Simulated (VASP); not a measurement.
A run of VASP 6.6.1 is set up as follows.

Contents of INCAR:

```
PREC     = Accurate       # precision mode
ENCUT    = 520            # plane-wave cutoff, eV
EDIFF    = 1E-6           # SCF threshold, eV
ISMEAR   = 0              # smearing method
SIGMA    = 0.15           # smearing width, eV
LREAL    = False          # projectors in reciprocal space
LASPH    = True           # aspherical terms in the spheres
NELM     = 60             # most SCF steps
ALGO     = Fast           # electronic algorithm
ISIF     = 2              # what is computed and relaxed
LWAVE    = False          # write WAVECAR
LCHARG   = False          # write CHGCAR
GGA      = PS             # functional
NBANDS   = 18             # bands
```

File KPOINTS:

```
Automatic mesh
0
Gamma
  24 24 12
```

POSCAR

```
Cu
1.0
    2.7368244034      0.0000000000      0.0000000000
   -1.3684122017      2.3701594590      0.0000000000
    0.0000000000      0.0000000000      3.9480681600
Cu
2
Direct
    0.3333333333      0.6666666667      0.2500000000
    0.6666666667      0.3333333333      0.7500000000
```

Potentials or basis: VASP PAW PBE potentials, release 64 (Cu).

The run is started by

```bash
$ cat potpaw_PBE.64/Cu/POTCAR > POTCAR
$ mpirun -np 1 vasp_std > vasp.out
```

Problem. Estimate the band gap on the k mesh.

Solution. Zero (bands 11 and 12 overlap by 5.08 eV).

Problem. Predict the pressure.

Solution. -12.3 GPa.

Stress tensor (GPa, compression positive):
```
-16.44   0.00   0.00
  0.00 -16.44   0.00
  0.00   0.00  -4.05
```

Caveat: the cell differs from its parent crystal (strain +0.080 along x and y, -0.040 along z); the stress differs along the axes, from -16 to -4 GPa; the PAW data sets were made with another functional, which shifts forces and pressure a little.

Timing: the PBEsol single point behind this (2 atoms in its input) took 6 min on one MPI rank of Intel Xeon 8259CL. The host was shared, so the time is rough.
